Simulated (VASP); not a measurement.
# CdTe (R3m) in VASP: further runs, part 2 of 2

VASP 6.6.1.

**3. Single point, HSE06 (epitaxial 111 strain +3.0%)**

POSCAR

```
CdTe
1.0
   -0.1183603717      3.2599933980      3.2599933980
    3.2599933980     -0.1183603717      3.2599933980
    3.2599933980      3.2599933980     -0.1183603717
Cd Te
1 1
Direct
   -0.0034346422     -0.0034346422     -0.0034346422
    0.2534346422      0.2534346422      0.2534346422
```

INCAR.step1

```
SYSTEM = CdTe
PREC     = Accurate       ! precision mode
ENCUT    = 520            ! plane-wave cutoff, eV
EDIFF    = 1E-5           ! SCF threshold, eV
ISMEAR   = 0              ! smearing method
SIGMA    = 0.01           ! smearing width, eV
LREAL    = .FALSE.        ! projectors in reciprocal space
LASPH    = .TRUE.         ! aspherical terms in the spheres
NELM     = 100            ! most SCF steps
ALGO     = Normal         ! electronic algorithm
ISIF     = 2              ! what is computed and relaxed
LWAVE    = .TRUE.         ! write WAVECAR
LCHARG   = .FALSE.        ! write CHGCAR
GGA      = PE             ! functional
NBANDS   = 16             ! bands
```

INCAR.step2

```
SYSTEM = CdTe
PREC     = Accurate       ! precision mode
ENCUT    = 520            ! plane-wave cutoff, eV
EDIFF    = 1E-7           ! SCF threshold, eV
ISMEAR   = 0              ! smearing method
SIGMA    = 0.01           ! smearing width, eV
LREAL    = .FALSE.        ! projectors in reciprocal space
LASPH    = .TRUE.         ! aspherical terms in the spheres
NELM     = 100            ! most SCF steps
ALGO     = Normal         ! electronic algorithm
ISIF     = 2              ! what is computed and relaxed
LWAVE    = .FALSE.        ! write WAVECAR
LCHARG   = .FALSE.        ! write CHGCAR
GGA      = PE             ! functional
LHFCALC  = .TRUE.         ! exact exchange
HFSCREEN = 0.2079         ! screening, 1/A
PRECFOCK = Normal       
ISTART   = 1            
NBANDS   = 16             ! bands
```

KPOINTS

```
regular mesh
0
G
  4 4 4
  0 0 0
```

Potentials or basis: VASP PAW PBE potentials, release 64 (Cd, Te).

Started as:

```sh
cat potpaw_PBE.64/Cd/POTCAR potpaw_PBE.64/Te/POTCAR > POTCAR
cp INCAR.step1 INCAR
mpirun -np 1 vasp_std > vasp.out
cp INCAR.step2 INCAR
mpirun -np 1 vasp_std > vasp.out
```

OUTCAR:

```text
SYSTEM = CdTe
   PREC = Accurate
   ENCUT = 520
   EDIFF = 1E-7
   ISMEAR = 0
   LREAL = .FALSE.
   LASPH = .TRUE.
   NELM = 100
   ISIF = 2
   GGA = PE
   LHFCALC = .TRUE.
   HFSCREEN = 0.2079
   PRECFOCK = Normal
   ISTART = 1

 ion  position               nearest neighbor table
   1  0.997  0.997  0.997-   2 2.85   2 2.89   2 2.89   2 2.89
   2  0.253  0.253  0.253-   1 2.85   1 2.89   1 2.89   1 2.89

  LATTYP: Found a trigonal (rhomboedric) cell.
 ALAT       =     4.6118459523
 COS(alpha) =     0.4633876467

  Lattice vectors:

 A1 = (  -0.1183603717,   3.2599933980,   3.2599933980)
 A2 = (   3.2599933980,  -0.1183603717,   3.2599933980)
 A3 = (   3.2599933980,   3.2599933980,  -0.1183603717)

Analysis of symmetry for initial positions (statically):
=====================================================================
 Subroutine PRICEL returns:
 Original cell was already a primitive cell.

 Routine SETGRP: Setting up the symmetry group for a
 trigonal (rhombohedral) supercell.

[... 159 lines left out ...]
  free energy    TOTEN  =        -5.97010545 eV

  energy without entropy =       -5.97010545  energy(sigma->0) =       -5.97010545

 E-fermi :   1.4764     XC(G=0):  -6.9173

 val. band max:        1.3745312864   @ k =   0.0000   0.0000   0.0000
 cond. band min:       2.5510697606   @ k =   0.0000   0.0000   0.0000
 fundamental gap:      1.1765384742
 Fermi energy:         1.4763513346

 k-point     1 :       0.0000    0.0000    0.0000
  band No.  band energies     occupation
      1     -10.4780      2.00000
      2      -8.1687      2.00000
      3      -8.1685      2.00000
      4      -8.1685      2.00000
      5      -7.9575      2.00000
      6      -7.9575      2.00000
[... 224 lines left out ...]
      3      -8.1153      2.00000
      4      -7.9482      2.00000
      5      -7.9482      2.00000
      6      -7.4958      2.00000
[... 8 lines left out ...]
     15      12.6145      0.00000
     16      12.6145      0.00000

------------------------ aborting loop because EDIFF is reached ----------------------------------------

  FORCE on cell =-STRESS in cart. coord.  units (eV):
  Direction    XX          YY          ZZ          XY          YZ          ZX
  --------------------------------------------------------------------------------------
  -------------------------------------------------------------------------------------
  Total       -0.4958785     -0.4958785     -0.4958785      0.3063606      0.3063606      0.3063606
  in kB      -10.8738992    -10.8738992    -10.8738992      6.7180461      6.7180461      6.7180461
  external PRESSURE =     -10.8738992 kB  Pullay stress =       0.0000000 kB

 VOLUME and BASIS-vectors are now :
 -----------------------------------------------------------------------------
  energy-cutoff  :      520.00
  volume of cell :       73.06
      direct lattice vectors                 reciprocal lattice vectors
    -0.118360372  3.259993398  3.259993398    -0.145264670  0.150737486  0.150737486
     3.259993398 -0.118360372  3.259993398     0.150737486 -0.145264670  0.150737486
     3.259993398  3.259993398 -0.118360372     0.150737486  0.150737486 -0.145264670

 POSITION                                       TOTAL-FORCE (eV/Angst)
 -----------------------------------------------------------------------------------
      6.37964      6.37964      6.37964         0.008986      0.008986      0.008986
      1.62239      1.62239      1.62239        -0.008986     -0.008986     -0.008986
 -----------------------------------------------------------------------------------
    total drift:                               -0.000073     -0.000077     -0.000077

  FREE ENERGIE OF THE ION-ELECTRON SYSTEM (eV)
  ---------------------------------------------------
  free  energy   TOTEN  =        -5.9701054488 eV

  energy  without entropy=       -5.9701054488  energy(sigma->0) =       -5.97010545
```

Wall time 35 min (1 thread of Oxide Virtual Turin-like, shared host); peak memory 0.28 GiB.

What came out:

```yaml
Free_energy: -5.9701 eV
Pressure: -1.1 GPa
Largest_force: 0.016 eV/Å
Band_gap_on_the_k_mesh: 1.18 eV
```

Forces in eV/Å, atoms in the order of the input:
```
Cd   0.009  0.009  0.009
Te  -0.009 -0.009 -0.009
```

Stress tensor (GPa, compression positive):
```
-1.09  0.67  0.67
 0.67 -1.09  0.67
 0.67  0.67 -1.09
```

Caveat: the cell differs from its parent crystal (epitaxial 111 strain +3.0%); the PAW data sets were made with another functional, which shifts forces and pressure a little; spin-orbit coupling is left out, which moves the levels of the heavy elements.

**4. Single point, r2SCAN, non-collinear spin, zero start, spin-orbit coupling (epitaxial 111 strain +4.0%)**

POSCAR

```
CdTe
1.0
   -0.1567312606      3.2544220602      3.2544220602
    3.2544220602     -0.1567312606      3.2544220602
    3.2544220602      3.2544220602     -0.1567312606
Cd Te
1 1
Direct
   -0.0044771505     -0.0044771505     -0.0044771505
    0.2544771505      0.2544771505      0.2544771505
```

INCAR.step1

```
SYSTEM = CdTe
  ALGO = Normal
  EDIFF = 1E-4
  ENCUT = 520
  GGA = PE
  GGA_COMPAT = .FALSE.
  ISMEAR = -1
  LASPH = .TRUE.
  LCHARG = .FALSE.
  LREAL = .FALSE.
  LSORBIT = .TRUE.
  LWAVE = .TRUE.
  MAGMOM = 0 0 0 0 0 0
  NBANDS = 30
  NELM = 150
  PREC = Accurate
  SIGMA = 0.02
```

INCAR.step2

```
SYSTEM = CdTe
  ALGO = Normal
  EDIFF = 1E-6
  ENCUT = 520
  GGA_COMPAT = .FALSE.
  ISIF = 2
  ISMEAR = -1
  ISTART = 1
  LASPH = .TRUE.
  LCHARG = .FALSE.
  LMIXTAU = .TRUE.
  LORBIT = 11
  LORBMOM = .TRUE.
  LREAL = .FALSE.
  LSORBIT = .TRUE.
  LWAVE = .FALSE.
  MAGMOM = 0 0 0 0 0 0
  METAGGA = R2SCAN
  NBANDS = 30
  NELM = 150
  PREC = Accurate
  SIGMA = 0.02
```

KPOINTS

```
k-points
0
G
  6 6 6
  0 0 0
```

Started as:

```sh
cat potpaw_PBE.64/Cd/POTCAR potpaw_PBE.64/Te/POTCAR > POTCAR
cp INCAR.step1 INCAR
mpirun -np 1 vasp_ncl > vasp.out
cp INCAR.step2 INCAR
mpirun -np 1 vasp_ncl > vasp.out
```

Run time: 35 min. Hardware: 1 thread of Oxide Virtual Turin-like, shared host; peak memory 0.52 GiB.

The run converged. Its results:

```yaml
Free_energy: -46.7139 eV
Pressure: -1.6 GPa
Net_moment: 0.00 μB per cell
Valence_electrons_inside_the_program's_atomic_spheres: Cd 10.26; Te 3.44
```

Forces on the atoms (eV/Å):
```
Cd   0.001  0.001  0.001
Te  -0.001 -0.001 -0.001
```

Stress tensor (GPa, compression positive):
```
-1.62  0.87  0.87
 0.87 -1.62  0.87
 0.87  0.87 -1.62
```

Moments on the atoms (μB; x, y, z):
```
Cd  0.00 0.00 0.00
Te  0.00 0.00 0.00
```

Caveat: the cell differs from its parent crystal (epitaxial 111 strain +4.0%); the PAW data sets were made with another functional, which shifts forces and pressure a little.

**5. The runs side by side**

```csv
level,spin,cell,k mesh,smearing,grid for exact exchange (PRECFOCK),share of exact exchange,screening parameter,gap on the mesh (eV),pressure (GPa),largest force (eV/Å)
HSE06,off,"a = 4.669 Å, angles 57.6°, 2 atoms, epitaxial 111 strain -3.0%",4 × 4 × 4,gaussian 0.01 eV,Normal,0.25,0.2079 1/Å,1.41,1.8,0.02
HSE06,off,"a = 4.612 Å, angles 62.4°, 2 atoms, epitaxial 111 strain +3.0%",4 × 4 × 4,gaussian 0.01 eV,Normal,0.25,0.2079 1/Å,1.18,-1.1,0.02
r2SCAN,"non-collinear, zero start, SOC","a = 4.605 Å, angles 63.2°, 2 atoms, epitaxial 111 strain +4.0%",6 × 6 × 6,fermi-dirac 0.02 eV,-,-,-,-,-1.6,-
```

Alike in all rows: task single point; potentials or basis VASP PAW PBE potentials, release 64 (Cd, Te); cutoff (eV) 520.

Caveats: some runs use coarse meshes; the PAW data sets were made with another functional, which shifts forces and pressure a little; spin-orbit coupling is left out, which moves the levels of the heavy elements (at least some runs).

Absolute energies hang on the potentials; compare differences alone.
